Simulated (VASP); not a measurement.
# Te (P6/mmm) in VASP: further runs, part 2 of 2

VASP 6.6.1.

## (4) Single point, revPBE

This run uses another cell than the first one, of 29.60 Å³/atom.

Input file INCAR:

```
  PREC = Accurate
  ENCUT = 500
  EDIFF = 1E-6
  ISMEAR = -1
  SIGMA = 0.1
  LREAL = False
  LASPH = True
  NELM = 120
  ALGO = Normal
  ISIF = 2
  LWAVE = False
  LCHARG = True
  GGA = RE
  LELF = True
  LVHAR = True
  NBANDS = 16
  GGA_COMPAT = False
```

Input file KPOINTS:

```
Automatic mesh
0
Gamma
  7 7 9
```

Input file POSCAR:

```
Te
1.0
    5.5866401676      0.0000000000      0.0000000000
   -2.7933200838      4.8381723069      0.0000000000
    0.0000000000      0.0000000000      3.2848525836
Te
3
Direct
    0.0000000000      0.0000000000      0.0000000000
    0.3333333333      0.6666666667      0.5000000000
    0.6666666667      0.3333333333      0.5000000000
```

Potentials or basis: VASP PAW PBE potentials, release 64 (Te).

The run is started by

```bash
$ cat potpaw_PBE.64/Te/POTCAR > POTCAR
$ mpirun -np 1 vasp_std > vasp.out
```

OUTCAR:

```text
PREC = Accurate
   ENCUT = 500
   EDIFF = 1E-6
   ISMEAR = -1
   LREAL = False
   LASPH = True
   NELM = 120
   ISIF = 2
   GGA = RE

 ion  position               nearest neighbor table
   1  0.000  0.000  0.000-   2 3.62   3 3.62   2 3.62   3 3.62   2 3.62   2 3.62   3 3.62   3 3.62
                             3 3.62   3 3.62   2 3.62   2 3.62
   2  0.333  0.667  0.500-   3 3.23   3 3.23   3 3.23   1 3.62   1 3.62   1 3.62   1 3.62   1 3.62
                             1 3.62
   3  0.667  0.333  0.500-   2 3.23   2 3.23   2 3.23   1 3.62   1 3.62   1 3.62   1 3.62   1 3.62
                             1 3.62

  LATTYP: Found a hexagonal cell.
 ALAT       =     5.5866401676
 C/A-ratio  =     0.5879835617

  Lattice vectors:

 A1 = (   5.5866401676,   0.0000000000,   0.0000000000)
 A2 = (  -2.7933200838,   4.8381723069,   0.0000000000)
 A3 = (   0.0000000000,   0.0000000000,   3.2848525836)

Analysis of symmetry for initial positions (statically):
=====================================================================
 Subroutine PRICEL returns:
 Original cell was already a primitive cell.

 Routine SETGRP: Setting up the symmetry group for a
 hexagonal supercell.

 Subroutine GETGRP returns: Found 24 space group operations
 (whereof 24 operations were pure point group operations)
 out of a pool of 24 trial point group operations.

The static configuration has the point symmetry D_6h.

Analysis of symmetry for dynamics (positions and initial velocities):
=====================================================================
 Subroutine PRICEL returns:
 Original cell was already a primitive cell.

 Routine SETGRP: Setting up the symmetry group for a
 hexagonal supercell.

 Subroutine GETGRP returns: Found 24 space group operations
 (whereof 24 operations were pure point group operations)
[... 114 lines left out ...]
   PSTRESS=    0.0 pullay stress
   NELECT =      18.0000    total number of electrons
   NUPDOWN=      -1.0000    fix difference up-down
   EMIN   =  10.00;   EMAX   =-10.00  energy-range for DOS
   EFERMI =   0.00;   METHOD = LEGACY
   ISMEAR =    -1;   SIGMA  =   0.10  broadening in eV -4-tet -1-fermi 0-gaus
   EFERMI_NEDOS =   21; number of points for ismear=-14 and -15
   IALGO  =     38    algorithm
   IMIX   =      4    mixing-type and parameters
     AMIX     =   0.40;   BMIX     =  1.00
     AMIX_MAG =   1.60;   BMIX_MAG =  1.00
  volume/ion in A,a.u.               =      29.60       199.72
  Fermi-wavevector in a.u.,A,eV,Ry     =   0.961722  1.817392 12.584162  0.924910
  Thomas-Fermi vector in A             =   2.091119
   LORBIT       =      0    0 simple, 1 ext, 2 COOP (PROOUT), +10 PAW based schemes
   GGA     = RE    functional components
   LHFCALC =     F    Hartree Fock is set to
   AEXX    =    0.0000 exact exchange contribution
   IVDW    =     0    specifies the selected vdW correction
   LEPSILON=     F    determine dielectric tensor
   LRPA    =     F    only Hartree local field effects (RPA)
 non-spin polarized calculation
  energy-cutoff  :      500.00
  volume of cell :       88.79
 maximum number of plane-waves:      2280
 NGX is ok and might be reduce to    42

 number of electron      18.0000001 magnetization

 Free energy of the ion-electron system (eV)
  ---------------------------------------------------
  ext. energy  EPLUGINS =         0.00000000
  ---------------------------------------------------
  free energy    TOTEN  =        -7.40422957 eV

  energy without entropy =       -7.31998139  energy(sigma->0) =       -7.36210548

 E-fermi :   7.4446     XC(G=0):  -9.8533

 val. band max:        7.4125380134   @ k =   0.0000   0.0000   0.2222
 cond. band min:       7.4639290372   @ k =   0.2857   0.0000   0.1111
 fundamental gap:      0.0513910239
 Fermi energy:         7.4446288920

 k-point     1 :       0.0000    0.0000    0.0000
  band No.  band energies     occupation
      1      -6.2346      2.00000
      2      -3.0284      2.00000
      3      -3.0205      2.00000
      4       2.9911      2.00000
      5       2.9911      2.00000
      6       3.4381      2.00000
[... 433 lines left out ...]
      3      -3.6161      2.00000
      4       3.2049      2.00000
      5       3.8998      2.00000
      6       4.8187      2.00000
[... 8 lines left out ...]
     15      14.2291      0.00000
     16      14.4552      0.00000

 [... further k-points ...]
[... 5 lines left out ...]
  --------------------------------------------------------------------------------------
  -------------------------------------------------------------------------------------
  Total       -0.0621872     -0.0621872     -0.0404149      0.0000000     -0.0000000     -0.0000000
  in kB       -1.1221836     -1.1221836     -0.7292973      0.0000000     -0.0000000     -0.0000000
  external PRESSURE =      -0.9912215 kB  Pullay stress =       0.0000000 kB

 VOLUME and BASIS-vectors are now :
 -----------------------------------------------------------------------------
  energy-cutoff  :      500.00
  volume of cell :       88.79
      direct lattice vectors                 reciprocal lattice vectors
     5.586640168  0.000000000  0.000000000     0.178998462  0.103344810  0.000000000
    -2.793320084  4.838172307  0.000000000     0.000000000  0.206689621  0.000000000
     0.000000000  0.000000000  3.284852584     0.000000000  0.000000000  0.304427664

 POSITION                                       TOTAL-FORCE (eV/Angst)
 -----------------------------------------------------------------------------------
      0.00000      0.00000      0.00000        -0.000000      0.000000      0.000000
     -0.00000      3.22545      1.64243         0.000000     -0.000000     -0.000000
      2.79332      1.61272      1.64243        -0.000000      0.000000      0.000000
 -----------------------------------------------------------------------------------
    total drift:                               -0.000000      0.000000     -0.000000

  FREE ENERGIE OF THE ION-ELECTRON SYSTEM (eV)
  ---------------------------------------------------
  free  energy   TOTEN  =        -7.4042295692 eV

  energy  without entropy=       -7.3199813893  energy(sigma->0) =       -7.36210548
```

Wall time 50 s (1 thread of Intel Xeon 8481C, shared host); peak memory 0.21 GiB.

Results:

* Free energy: -7.4042 eV
* Pressure: -0.1 GPa
* Band gap on the k mesh: zero (bands 9 and 10 overlap by 4.42 eV)

Caveat: the PAW data sets were made with another functional, which shifts forces and pressure a little; spin-orbit coupling is left out, which moves the levels of the heavy elements.

## (5) Single point, revPBE (31.96 Å³/atom)

This run uses another cell than the first one, of 31.96 Å³/atom.

Input file INCAR:

```
PREC     = Accurate       # precision mode
ENCUT    = 500            # plane-wave cutoff, eV
EDIFF    = 1E-6           # SCF threshold, eV
ISMEAR   = -1             # smearing method
SIGMA    = 0.1            # smearing width, eV
LREAL    = False          # projectors in reciprocal space
LASPH    = True           # aspherical terms in the spheres
NELM     = 120            # most SCF steps
ALGO     = Normal         # electronic algorithm
ISIF     = 2              # what is computed and relaxed
LWAVE    = False          # write WAVECAR
LCHARG   = False          # write CHGCAR
GGA      = RE             # functional
NBANDS   = 16             # bands
GGA_COMPAT= False
```

Input file KPOINTS:

```
Automatic mesh
0
Gamma
  8 8 11
```

Input file POSCAR:

```
Te
1.0
    5.7318121856      0.0000000000      0.0000000000
   -2.8659060928      4.9638949625      0.0000000000
    0.0000000000      0.0000000000      3.3702113438
Te
3
Direct
    0.0000000000      0.0000000000      0.0000000000
    0.3333333333      0.6666666667      0.5000000000
    0.6666666667      0.3333333333      0.5000000000
```

The run is started by

```bash
$ cat potpaw_PBE.64/Te/POTCAR > POTCAR
$ mpirun -np 1 vasp_std > vasp.out
```

Wall time 38 s (1 thread of Intel Xeon 8481C, shared host); peak memory 0.25 GiB.

It converged, with:

| Property | Result |
| --- | --- |
| Free energy | -7.3152 eV |
| Pressure | -3.3 GPa |
| Band gap on the k mesh | zero (bands 9 and 10 overlap by 4.28 eV) |

Stress tensor (GPa, compression positive):
```
-2.67  0.00  0.00
 0.00 -2.67  0.00
 0.00  0.00 -4.47
```

Levels at points of the mesh, in eV from the Fermi level:
```csv
k point,band 7,band 8,band 9,band 10,band 11,band 12
"(0.00, 0.00, 0.00)",-3.59,0.31,2.24,2.24,2.58,2.78
"(0.50, 0.00, 0.00)",-0.25,0.07,0.26,1.31,1.47,2.36
```

Caveat: the cell stands under tension; the PAW data sets were made with another functional, which shifts forces and pressure a little; spin-orbit coupling is left out, which moves the levels of the heavy elements.

## (6) Single point, revPBE (27.23 Å³/atom)

This run uses another cell than the first one, of 27.23 Å³/atom.

Input file INCAR:

```
  PREC = Accurate
  ENCUT = 500
  EDIFF = 1E-6
  ISMEAR = -1
  SIGMA = 0.1
  LREAL = F
  LASPH = T
  NELM = 120
  ALGO = Normal
  ISIF = 2
  LWAVE = F
  LCHARG = F
  GGA = RE
  NBANDS = 16
  GGA_COMPAT = F
```

KPOINTS is that of step 5.

Input file POSCAR:

```
Te
1.0
    5.4335038031      0.0000000000      0.0000000000
   -2.7167519016      4.7055523251      0.0000000000
    0.0000000000      0.0000000000      3.1948109186
Te
3
Direct
    0.0000000000      0.0000000000      0.0000000000
    0.3333333333      0.6666666667      0.5000000000
    0.6666666667      0.3333333333      0.5000000000
```

Potentials or basis: VASP PAW PBE potentials, release 64 (Te).

The run is started by

```bash
$ cat potpaw_PBE.64/Te/POTCAR > POTCAR
$ mpirun -np 1 vasp_std > vasp.out
```

OUTCAR:

```text
PREC = Accurate
   ENCUT = 500
   EDIFF = 1E-6
   ISMEAR = -1
   LREAL = F
   LASPH = T
   NELM = 120
   ISIF = 2
   GGA = RE

 ion  position               nearest neighbor table
   1  0.000  0.000  0.000-   2 3.52   3 3.52   2 3.52   3 3.52   3 3.52   3 3.52   2 3.52   2 3.52
                             3 3.52   3 3.52   2 3.52   2 3.52
   2  0.333  0.667  0.500-   3 3.14   3 3.14   3 3.14   1 3.52   1 3.52   1 3.52   1 3.52   1 3.52
                             1 3.52
   3  0.667  0.333  0.500-   2 3.14   2 3.14   2 3.14   1 3.52   1 3.52   1 3.52   1 3.52   1 3.52
                             1 3.52

  LATTYP: Found a hexagonal cell.
[... 646 lines left out ...]
     16      17.2135      0.00000

 [... further k-points ...]
[... 5 lines left out ...]
  --------------------------------------------------------------------------------------
  -------------------------------------------------------------------------------------
  Total        2.7486133      2.7486133      1.6093233     -0.0000000     -0.0000000      0.0000000
  in kB       53.9123780     53.9123780     31.5658971     -0.0000000     -0.0000000      0.0000000
  external PRESSURE =      46.4635510 kB  Pullay stress =       0.0000000 kB

 VOLUME and BASIS-vectors are now :
 -----------------------------------------------------------------------------
  energy-cutoff  :      500.00
  volume of cell :       81.68
      direct lattice vectors                 reciprocal lattice vectors
     5.433503803  0.000000000  0.000000000     0.184043305  0.106257452  0.000000000
    -2.716751902  4.705552325  0.000000000     0.000000000  0.212514904  0.000000000
     0.000000000  0.000000000  3.194810919     0.000000000  0.000000000  0.313007569

 POSITION                                       TOTAL-FORCE (eV/Angst)
 -----------------------------------------------------------------------------------
      0.00000      0.00000      0.00000        -0.000000      0.000000      0.000000
     -0.00000      3.13703      1.59741         0.000000      0.000000      0.000000
      2.71675      1.56852      1.59741        -0.000000      0.000000      0.000000
 -----------------------------------------------------------------------------------
    total drift:                                0.000000     -0.000000      0.000000

  FREE ENERGIE OF THE ION-ELECTRON SYSTEM (eV)
  ---------------------------------------------------
  free  energy   TOTEN  =        -7.3098174145 eV

  energy  without entropy=       -7.2356935482  energy(sigma->0) =       -7.27275548
```

stdout:

```text
POSCAR found type information on POSCAR Te
 POSCAR found :  1 types and       3 ions
 scaLAPACK will be used
 -----------------------------------------------------------------------------
|                                                                             |
|                                                                             |
|     You enforced a specific xc type in the INCAR file but a different       |
|     I HOPE YOU KNOW WHAT YOU ARE DOING!                                     |
|                                                                             |
 -----------------------------------------------------------------------------

 LDA part: xc-table for (Slater+PW92), standard interpolation
 POSCAR, INCAR and KPOINTS ok, starting setup
 FFT: planning ... GRIDC
 FFT: planning ... GRID_SOFT
 FFT: planning ... GRID
 WAVECAR not read
 entering main loop
```

Run time: 45 s. Hardware: 1 thread of Intel Xeon Platinum 8488C (Sapphire Rapids), shared host; peak memory 0.21 GiB.

Results:

```yaml
Free_energy: -7.3098 eV
Pressure: 4.6 GPa
Band_gap_on_the_k_mesh: zero (bands 9 and 10 overlap by 5.44 eV)
```

Levels at points of the mesh, in eV from the Fermi level:
```
           k point  band 6  band 7  band 8  band 9  band 10  band 11  band 12  band 13
(0.00, 0.00, 0.00)   -4.53   -4.53    0.35    2.97     2.97     3.43     3.64     5.06
(0.50, 0.00, 0.00)   -2.40   -0.40   -0.08    0.35     1.65     1.82     3.06     5.42
```

Caveat: the cell stands under pressure; the PAW data sets were made with another functional, which shifts forces and pressure a little; spin-orbit coupling is left out, which moves the levels of the heavy elements.

## (7) Summary

```tsv
task	cell	k mesh	gap on the mesh (eV)	pressure (GPa)
relaxation of cell and atoms	relaxed from a = 5.462, b = 5.462, c = 3.348 Å, angles 90.0, 90.0, 120.0°, 3 atoms	7 × 7 × 9	none	0.0
single point	a = 5.660, b = 5.660, c = 3.328 Å, angles 90.0, 90.0, 120.0°, 3 atoms	8 × 8 × 11	none	-1.9
single point	a = 5.587, b = 5.587, c = 3.285 Å, angles 90.0, 90.0, 120.0°, 3 atoms	7 × 7 × 9	none	-0.1
single point	a = 5.732, b = 5.732, c = 3.370 Å, angles 90.0, 90.0, 120.0°, 3 atoms	8 × 8 × 11	none	-3.3
single point	a = 5.434, b = 5.434, c = 3.195 Å, angles 90.0, 90.0, 120.0°, 3 atoms	8 × 8 × 11	none	4.6
```

Alike in all rows: level revPBE; potentials or basis VASP PAW PBE potentials, release 64 (Te); no spin polarisation; cutoff (eV) 500; smearing fermi-dirac 0.1 eV.

Caveats: the PAW data sets were made with another functional, which shifts forces and pressure a little; spin-orbit coupling is left out, which moves the levels of the heavy elements; the cell stands under tension (at least some runs); the cell stands under pressure (at least some runs).

Absolute energies hang on the potentials; compare differences alone.

The gap in the log of VASP goes by the Fermi energy; the results here count the filled bands.